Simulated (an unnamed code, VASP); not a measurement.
One calculation of ScIn4, two programs

Contents of INCAR:

```
SYSTEM = ScIn4
ALGO     = Fast           ! electronic algorithm
EDIFF    = 1E-7           ! SCF threshold, eV
EDIFFG   = -0.04          ! ionic threshold
ENCUT    = 600            ! plane-wave cutoff, eV
GGA      = PE             ! functional
IBRION   = 2              ! ionic algorithm
ISIF     = 3              ! what is computed and relaxed
ISMEAR   = 0              ! smearing method
LASPH    = .True.         ! aspherical terms in the spheres
LCHARG   = .False.        ! write CHGCAR
LREAL    = .False.        ! projectors in reciprocal space
LWAVE    = .False.        ! write WAVECAR
NELM     = 80             ! most SCF steps
NSW      = 90             ! ionic steps
PREC     = Accurate       ! precision mode
SIGMA    = 0.1            ! smearing width, eV
```

File KPOINTS:

```
k-points
0
Gamma
  4 4 4
  0 0 0
```

The input POSCAR:

```
ScIn4
1.0
    5.1179406000      0.0000000000      0.0000000000
    0.0000000000      5.1179406000      0.0000000000
    0.0000000000      0.0000000000      5.1179406000
Sc In
1 4
Direct
    0.5000000000      0.5000000000      0.5000000000
    0.7545236100      0.7545236100      0.7545236100
    0.2454763900      0.2454763900      0.7545236100
    0.2454763900      0.7545236100      0.2454763900
    0.7545236100      0.2454763900      0.2454763900
```

Input for the unnamed code:

```yaml
crystal:
  lattice:
    - [5.1179406, 0.0, 0.0]
    - [0.0, 5.1179406, 0.0]
    - [0.0, 0.0, 5.1179406]
  atoms:
    - { symbol: Sc, position: [0.5, 0.5, 0.5] }
    - { symbol: In, position: [0.75452361, 0.75452361, 0.75452361] }
    - { symbol: In, position: [0.24547639, 0.24547639, 0.75452361] }
    - { symbol: In, position: [0.24547639, 0.75452361, 0.24547639] }
    - { symbol: In, position: [0.75452361, 0.24547639, 0.24547639] }
basis:
  ecutwfc: 420
kpoints:
  mp_grid: { grid: [4, 4, 4] }
hamiltonian:
  xc: pbe
scf:
  occupations: { method: gaussian, width: 0.1 }
  lower_state_search: "off"
output:
  forces: true
  stress: true
  eigenvalues: true
relax:
  adjacent_minimum: "off"
  f_tol: 0.04
  max_steps: 70
  cell: { stress_tol: 0.4 }
```

Alike in both runs: task relaxation of cell and atoms; functional PBE; k mesh 4 × 4 × 4; occupations gaussian, width 0.1 eV; no spin polarisation.

|  | VASP | unnamed code |
| --- | --- | --- |
| version | VASP 6.6.1 | unnamed code |
| potentials or method | VASP PAW PBE potentials, release 64 (Sc_sv, In_d), cutoff 600 eV | scalar-relativistic, plane waves, PAW |
| valence electrons in the cell | 63 | 63 |

|  | VASP | unnamed code | unnamed code less VASP |
| --- | --- | --- | --- |
| gap on the k mesh at the Fermi level, each at its own relaxed structure (eV) | none | none | - |
| relaxed volume (Å³/atom) | 31.85 | 31.53 | -0.317 |
| relaxed cell length with the largest relative difference (Å) | 5.420 | 5.402 | -0.0180 |

A gap of «none» marks a metal or a gap that the smearing closes.

Noted on VASP's run: the volume moved by over 15 %.

How long it took:

|  | unnamed code | VASP |
| --- | --- | --- |
| wall time | 21 s | not given |
| run on | 1 thread | 1 core |
| processor | Intel Xeon Platinum 8488C (Sapphire Rapids) | Intel Xeon 6975P-C (Granite Rapids) |
| launch command | `dft run input.yaml --threads 1 --pin off --max-ram 2560MiB --backend cpu --events-out ev --progress --plain --runs-dir out` | `mpirun -np 1 vasp_std > vasp.out` |

Each time is that of a single run on a host shared with other jobs, which can slow it. The unnamed code's time covers its whole relaxation, of 6 steps. The unnamed code was a development build.
